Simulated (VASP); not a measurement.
# Al2O3 (R-3c) in VASP: single point with PBE

Aim: the single point of Al2O3 with PBE.

Program: VASP 6.6.1. These are calculated values, not measurements. Logs are shortened: lines on timing, memory, paths and dates and some standing lists are left out, and cuts for length are marked.

**What was measured.**

“Multi-petahertz electron interference in Cr:Al2O3 solid-state material”, 2018, pmc:5906618 quotes, for a bulk crystal of Al2O3: band gap 8.7 eV (optical).

The runs below are set against these values where they give the same quantity.

### Step 1. The cell of the first run

Symmetry: R-3c, No. 167, trigonal system. Conventional cell: a = 4.809 Å, b = 4.809 Å, c = 13.123 Å, α = 90.00°, β = 90.00°, γ = 120.00°. Within 2.5 Å of Al (site symmetry 3) lie 6 O at 1.87 to 1.99 Å. O (site symmetry 2) has 4 Al at 1.87 to 1.99 Å and 12 O at 2.55 to 2.90 Å within 2.9 Å.

### Step 2. Single point, PBE

Input file INCAR:

```
SYSTEM = Al2O3
PREC = Accurate ; ENCUT = 600
EDIFF = 1E-6 ; ISMEAR = -1
SIGMA = 0.02 ; LREAL = .FALSE.
LASPH = .TRUE. ; NELM = 120
ALGO = Normal ; ISIF = 2
LWAVE = .FALSE. ; LCHARG = .TRUE.
GGA = PE ; LELF = .TRUE.
LVHAR = .TRUE. ; NBANDS = 35
GGA_COMPAT = .FALSE.
```

Input file KPOINTS:

```
Automatic mesh
0
G
  6 6 6
  0 0 0
```

Input file POSCAR:

```
Al2O3
1.0
    2.4043547061      1.3881548368      4.3744984061
   -2.4043547061      1.3881548368      4.3744984061
    0.0000000000     -2.7763096736      4.3744984061
Al O
4 6
Direct
    0.3521453523      0.3521453523      0.3521453523
    0.1478546477      0.1478546477      0.1478546477
    0.6478546477      0.6478546477      0.6478546477
    0.8521453523      0.8521453523      0.8521453523
    0.5561715154      0.9438284846      0.2500000000
    0.2500000000      0.5561715154      0.9438284846
    0.9438284846      0.2500000000      0.5561715154
    0.4438284846      0.0561715154      0.7500000000
    0.7500000000      0.4438284846      0.0561715154
    0.0561715154      0.7500000000      0.4438284846
```

Potentials or basis: VASP PAW PBE potentials, release 64 (Al, O).

The run is started by

```bash
$ cat potpaw_PBE.64/Al/POTCAR potpaw_PBE.64/O/POTCAR > POTCAR
$ mpirun -np 1 vasp_std > vasp.out
```

OUTCAR:

```text
SYSTEM = Al2O3
   PREC = Accurate
   ENCUT = 600
   EDIFF = 1E-6
   ISMEAR = -1
   LREAL = .FALSE.
   LASPH = .TRUE.
   NELM = 120
   ISIF = 2
   GGA = PE

 ion  position               nearest neighbor table
   1  0.352  0.352  0.352-  10 1.87   8 1.87   9 1.87   5 1.99   7 1.99   6 1.99   2 2.68   3 2.82
                             3 2.82   3 2.82   2 3.25   2 3.25   2 3.25
   2  0.148  0.148  0.148-   9 1.87   8 1.87  10 1.87   5 1.99   7 1.99   6 1.99   1 2.68   4 2.82
                             4 2.82   4 2.82   1 3.25   1 3.25   1 3.25
   3  0.648  0.648  0.648-   7 1.87   5 1.87   6 1.87   8 1.99   9 1.99  10 1.99   4 2.68   1 2.82
                             1 2.82   1 2.82   4 3.25   4 3.25   4 3.25
   4  0.852  0.852  0.852-   6 1.87   5 1.87   7 1.87   8 1.99   9 1.99  10 1.99   3 2.68   2 2.82
                             2 2.82   2 2.82   3 3.25   3 3.25   3 3.25
   5  0.556  0.944  0.250-   3 1.87   4 1.87   1 1.99   2 1.99
   6  0.250  0.556  0.944-   4 1.87   3 1.87   1 1.99   2 1.99
   7  0.944  0.250  0.556-   3 1.87   4 1.87   1 1.99   2 1.99
   8  0.444  0.056  0.750-   1 1.87   2 1.87   3 1.99   4 1.99
   9  0.750  0.444  0.056-   2 1.87   1 1.87   3 1.99   4 1.99
  10  0.056  0.750  0.444-   1 1.87   2 1.87   3 1.99   4 1.99

  LATTYP: Found a trigonal (rhomboedric) cell.
 ALAT       =     5.1811322806
 COS(alpha) =     0.5692971845

  Lattice vectors:

 A1 = (   2.4043547061,   1.3881548368,   4.3744984061)
 A2 = (  -2.4043547061,   1.3881548368,   4.3744984061)
 A3 = (   0.0000000000,  -2.7763096736,   4.3744984061)

Analysis of symmetry for initial positions (statically):
=====================================================================
 Subroutine PRICEL returns:
 Original cell was already a primitive cell.

 Routine SETGRP: Setting up the symmetry group for a
 trigonal (rhombohedral) supercell.

 Subroutine GETGRP returns: Found 12 space group operations
 (whereof  6 operations were pure point group operations)
 out of a pool of 12 trial point group operations.

The static configuration has the point symmetry S_6 .
 The point group associated with its full space group is D_3d.

Analysis of symmetry for dynamics (positions and initial velocities):
=====================================================================
 Subroutine PRICEL returns:
 Original cell was already a primitive cell.

 Routine SETGRP: Setting up the symmetry group for a
 trigonal (rhombohedral) supercell.

 Subroutine GETGRP returns: Found 12 space group operations
[... 128 lines left out ...]
   POTIM  = 0.5000    time-step for ionic-motion
   TEBEG  =    0.0;   TEEND  =   0.0 temperature during run
   PSTRESS=    0.0 pullay stress
   NELECT =      48.0000    total number of electrons
   NUPDOWN=      -1.0000    fix difference up-down
   EMIN   =  10.00;   EMAX   =-10.00  energy-range for DOS
   EFERMI =   0.00;   METHOD = LEGACY
   ISMEAR =    -1;   SIGMA  =   0.02  broadening in eV -4-tet -1-fermi 0-gaus
   EFERMI_NEDOS =   21; number of points for ismear=-14 and -15
   IALGO  =     38    algorithm
   IMIX   =      4    mixing-type and parameters
     AMIX     =   0.40;   BMIX     =  1.00
     AMIX_MAG =   1.60;   BMIX_MAG =  1.00
  volume/ion in A,a.u.               =       8.76        59.12
  Fermi-wavevector in a.u.,A,eV,Ry     =   1.339625  2.531524 24.416951  1.794595
  Thomas-Fermi vector in A             =   2.468002
   LORBIT       =      0    0 simple, 1 ext, 2 COOP (PROOUT), +10 PAW based schemes
   GGA     = PE    functional components
   LHFCALC =     F    Hartree Fock is set to
   AEXX    =    0.0000 exact exchange contribution
   IVDW    =     0    specifies the selected vdW correction
   LEPSILON=     F    determine dielectric tensor
   LRPA    =     F    only Hartree local field effects (RPA)
 non-spin polarized calculation
  energy-cutoff  :      600.00
  volume of cell :       87.60
 maximum number of plane-waves:      2964
 NGX is ok and might be reduce to    42

 number of electron      47.9999999 magnetization

 Free energy of the ion-electron system (eV)
  ---------------------------------------------------
  ext. energy  EPLUGINS =         0.00000000
  ---------------------------------------------------
  free energy    TOTEN  =       -74.83229182 eV

  energy without entropy =      -74.83229182  energy(sigma->0) =      -74.83229182

 E-fermi :   6.2977     XC(G=0): -11.5378

 val. band max:        5.7970187717   @ k =   0.0000   0.0000   0.0000
 cond. band min:      11.6455637398   @ k =   0.0000   0.0000   0.0000
 fundamental gap:      5.8485449681
 Fermi energy:         6.2976969589

 k-point     1 :       0.0000    0.0000    0.0000
  band No.  band energies     occupation
      1     -13.2152      2.00000
      2     -10.9950      2.00000
      3     -10.7322      2.00000
      4     -10.7322      2.00000
      5     -10.4260      2.00000
      6     -10.4260      2.00000
[... 901 lines left out ...]
     34      19.0014      0.00000
     35      19.1077      0.00000

 [... further k-points ...]

------------------------ aborting loop because EDIFF is reached ----------------------------------------

  FORCE on cell =-STRESS in cart. coord.  units (eV):
  Direction    XX          YY          ZZ          XY          YZ          ZX
  --------------------------------------------------------------------------------------
  -------------------------------------------------------------------------------------
  Total       -0.2518971     -0.2518971     -0.2668592      0.0000000     -0.0000000      0.0000000
  in kB       -4.6069961     -4.6069961     -4.8806400      0.0000000     -0.0000000      0.0000000
  external PRESSURE =      -4.6982107 kB  Pullay stress =       0.0000000 kB

 VOLUME and BASIS-vectors are now :
 -----------------------------------------------------------------------------
  energy-cutoff  :      600.00
  volume of cell :       87.60
      direct lattice vectors                 reciprocal lattice vectors
     2.404354706  1.388154837  4.374498406     0.207956005  0.120063456  0.076199212
    -2.404354706  1.388154837  4.374498406    -0.207956005  0.120063456  0.076199212
     0.000000000 -2.776309674  4.374498406     0.000000000 -0.240126911  0.076199212

 POSITION                                       TOTAL-FORCE (eV/Angst)
 -----------------------------------------------------------------------------------
      0.00000      0.00000      4.62138         0.000000     -0.000000      0.003490
      0.00000      0.00000      1.94037         0.000000     -0.000000     -0.003490
      0.00000      0.00000      8.50212         0.000000     -0.000000     -0.003490
      0.00000      0.00000     11.18313         0.000000      0.000000      0.003490
     -0.93206      1.38815      7.65537        -0.001553     -0.000000     -0.000000
     -0.73614     -1.50127      7.65537         0.000777     -0.001345     -0.000000
      1.66821      0.11311      7.65537         0.000777      0.001345     -0.000000
      0.93206     -1.38815      5.46812         0.001553      0.000000     -0.000000
      0.73614      1.50127      5.46812        -0.000777      0.001345     -0.000000
     -1.66821     -0.11311      5.46812        -0.000777     -0.001345     -0.000000
 -----------------------------------------------------------------------------------
    total drift:                                0.000000     -0.000000      0.000000

  FREE ENERGIE OF THE ION-ELECTRON SYSTEM (eV)
  ---------------------------------------------------
  free  energy   TOTEN  =       -74.8322918219 eV

  energy  without entropy=      -74.8322918219  energy(sigma->0) =      -74.83229182
```

stdout:

```text
POSCAR found type information on POSCAR AlO
 POSCAR found :  2 types and      10 ions
 scaLAPACK will be used
 LDA part: xc-table for (Slater+PW92), standard interpolation
 POSCAR, INCAR and KPOINTS ok, starting setup
 FFT: planning ... GRIDC
 FFT: planning ... GRID_SOFT
 FFT: planning ... GRID
 WAVECAR not read
 entering main loop
```

It took 2.6 min on 1 thread of Intel Xeon 8481C, shared host; peak memory 0.29 GiB.

What came out:

```
Free energy            : -74.8323 eV
Pressure               : -0.5 GPa
Largest force          : 0.003 eV/Å
Band gap on the k mesh : 5.85 eV
```

Forces in eV/Å, atoms in the order of the input:
```
Al   0.000  0.000  0.003
Al   0.000  0.000 -0.003
Al   0.000  0.000 -0.003
Al   0.000  0.000  0.003
O   -0.002  0.000  0.000
O    0.001 -0.001  0.000
O    0.001  0.001  0.000
O    0.002  0.000  0.000
O   -0.001  0.001  0.000
O   -0.001 -0.001  0.000
```

### Step 3. Comparison with measurements

Step 2. A measured gap of Al2O3 is 8.7 eV (optical; quoted in “Multi-petahertz electron interference in Cr:Al2O3 solid-state material”, 2018, pmc:5906618); the calculated 5.85 eV misses it by -2.85 eV. The value is that of PBE, without temperature or zero-point motion. Semilocal functionals fall short of measured gaps as a rule.
